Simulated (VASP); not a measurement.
Write the native input for VASP 6.6.1 that does the following.

- Task: single point
- Functional: LDA
- Potentials or basis: VASP PAW LDA potentials, release 64 (Tl_d, Br)
- Cutoff: 500 eV
- k mesh: 7 × 7 × 7
- Occupations: fermi-dirac, width 0.05 eV
- Spin: no spin polarisation
- Dipole correction: no
- Further INCAR settings: ALGO = Normal; EDIFF = 1e-06; NBANDS = 17

The structure of TlBr lies in POSCAR:

```
TlBr
1.0
    4.0323744272      0.0000000000      0.0000000000
    0.0000000000      4.0323744272      0.0000000000
    0.0000000000      0.0000000000      4.0323744272
Tl Br
1 1
Direct
    0.0000000000      0.0000000000      0.0000000000
    0.5000000000      0.5000000000      0.5000000000
```

These files were run (other wordings do the same):

INCAR

```
PREC = Accurate ; ENCUT = 500
EDIFF = 1E-6 ; ISMEAR = -1
SIGMA = 0.05 ; LREAL = False
LASPH = True ; NELM = 120
ALGO = Normal ; ISIF = 2
LWAVE = False ; LCHARG = False
NBANDS = 17 ; GGA_COMPAT = False
```

KPOINTS

```
regular mesh
0
Gamma
  7 7 7
```

Potentials or basis: VASP PAW LDA potentials, release 64 (Tl_d, Br).

Command:

```bash
$ cat potpaw_LDA.64/Tl_d/POTCAR potpaw_LDA.64/Br/POTCAR > POTCAR
$ mpirun -np 1 vasp_std > vasp.out
```

It gave:

| Quantity | Value |
| --- | --- |
| Pressure | -3.4 GPa |
| Band gap on the k mesh | 2.17 eV |

Caveat: the cell stands under tension; spin-orbit coupling is left out, which moves the levels of the heavy elements; an odd mesh through Γ misses points on the zone boundary, where band edges can lie.

Wall time 15 s on 1 thread of Intel Xeon 8259CL, on a shared host, peak memory 0.16 GiB.
